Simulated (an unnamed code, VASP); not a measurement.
IrO2 in VASP and in the unnamed code

```
Ir O
1.0
     4.50283    0.00000    0.00000
     0.00000    4.50283    0.00000
     0.00000    0.00000    3.17214
Ir O
2 4
Direct
  0.00000 0.00000 0.00000
  0.50000 0.50000 0.50000
  0.30852 0.30852 0.00000
  0.19148 0.80852 0.50000
  0.69148 0.69148 0.00000
  0.80852 0.19148 0.50000
```

Alike in both runs: functional PBE; dispersion D3(BJ); k mesh 8 × 8 × 12; occupations gaussian, width 0.1 eV; no spin polarisation.

The unnamed code relaxed the structure, and its values are those at the end. VASP's run is a single point on that final structure, the one shown.

|  | VASP | unnamed code |
| --- | --- | --- |
| version | VASP 6.6.1 | unnamed code |
| potentials or method | VASP PAW PBE potentials, release 64 (Ir_sv_GW, O) | scalar-relativistic, plane waves, PAW |
| plane-wave cutoff (eV) | 700 | 420 |
| valence electrons in the cell | 58 | 58 |

```tsv
	VASP	unnamed code	unnamed code less VASP
gap on the k mesh at the Fermi level (eV)	none	none	-
pressure (GPa)	-0.3	0.0	+0.36
rms of the force components (eV/Å)	0.003	0.001	-0.0022
```

A gap of «none» marks a metal or a gap that the smearing closes.

Neither program's run includes spin-orbit coupling.

Cost of the runs:

- unnamed code: 17 s of wall time on 4 threads of an Intel Xeon Platinum 8259CL (Skylake/Cascade Lake), started by `dft run input.yaml --threads 4 --pin off --max-ram 10240MiB --backend cpu --events-out ev --progress --plain --runs-dir out`.

Each run was timed once on a host shared with other jobs, which can slow it. The unnamed code's time covers its whole relaxation, of 5 steps. The unnamed code was a development build.
